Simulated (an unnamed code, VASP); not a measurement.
## Two plane-wave programs on TiAl2C2

INCAR

```
SYSTEM = TiAl2C2
PREC = Accurate
ENCUT = 600
EDIFF = 1E-6
ISMEAR = 0
SIGMA = 0.1
LREAL = .FALSE.
LASPH = .TRUE.
NELM = 100
ALGO = Normal
ISIF = 3
LWAVE = .FALSE.
LCHARG = .FALSE.
GGA = PE
IBRION = 2
NSW = 100
EDIFFG = -0.01
```

File KPOINTS:

```
regular mesh
0
G
  12 12 6
  0 0 0
```

Contents of POSCAR:

```
TiAl2C2
1.0
    3.6451288860      0.0000000000      0.0000000000
   -1.8225644430      3.1567742153      0.0000000000
    0.0000000000      0.0000000000      8.1730521148
Ti Al C
1 2 2
Direct
    0.0000000000      0.0000000000      0.0000000000
    0.0000000000      0.0000000000      0.3442833012
    0.0000000000      0.0000000000      0.6557166988
    0.3333333333      0.6666666667      0.0000000000
    0.6666666667      0.3333333333      0.0000000000
```

Input for the unnamed code:

```yaml
crystal:
  lattice:
    - [3.645128886, 0.0, 0.0]
    - [-1.822564443, 3.1567742153, 0.0]
    - [0.0, 0.0, 8.1730521148]
  atoms:
    - { symbol: Ti, position: [0.0, 0.0, 0.0] }
    - { symbol: Al, position: [0.0, 0.0, 0.3442833012] }
    - { symbol: Al, position: [0.0, 0.0, 0.6557166988] }
    - { symbol: C, position: [0.3333333333, 0.6666666667, 0.0] }
    - { symbol: C, position: [0.6666666667, 0.3333333333, 0.0] }
basis:
  ecutwfc: 420
kpoints:
  mp_grid: { grid: [12, 12, 6] }
hamiltonian:
  xc: pbe
scf:
  occupations: { method: gaussian, width: 0.1 }
output:
  forces: true
  stress: true
  eigenvalues: true
  write_density: true
  write_potential: true
  elf: true
  volumetric_format: npy
relax:
  adjacent_minimum: "off"
  f_tol: 0.01
  max_steps: 80
  cell: { stress_tol: 0.05 }
```

Alike in both runs: task relaxation of cell and atoms; functional PBE; k mesh 12 × 12 × 6; occupations gaussian, width 0.1 eV; no spin polarisation.

|  | VASP | unnamed code |
| --- | --- | --- |
| version | VASP 6.6.1 | unnamed code |
| potentials or method | VASP PAW PBE potentials, release 64 (Ti_sv, Al, C) | scalar-relativistic, plane waves, PAW |
| plane-wave cutoff (eV) | 600 | 420 |
| valence electrons in the cell | 26 | 26 |

|  | VASP | unnamed code | unnamed code less VASP |
| --- | --- | --- | --- |
| gap on the k mesh at the Fermi level, each at its own relaxed structure (eV) | none | none | - |
| relaxed volume (Å³/atom) | 18.61 | 18.62 | +0.013 |
| relaxed length of the cell vector where the two differ most in proportion (Å) | 8.134 | 8.141 | +0.0067 |

A gap of «none» marks a metal or a gap that the smearing closes.

Time and hardware:

|  | unnamed code | VASP |
| --- | --- | --- |
| wall time | 42 s | not given |
| run on | 1 thread | 1 core |
| processor | Arm Neoverse V1 | Intel Xeon 6975P-C (Granite Rapids) |
| launch command | `dft run input.yaml --threads 1 --pin off --max-ram 2560MiB --backend cpu --events-out ev --progress --plain --runs-dir out` | `mpirun -np 1 vasp_std > vasp.out` |

Each run was timed once on a host shared with other jobs, which can slow it. The unnamed code's time covers its whole relaxation, of 5 steps. The unnamed code was a development build. These times show the scale of the cost.
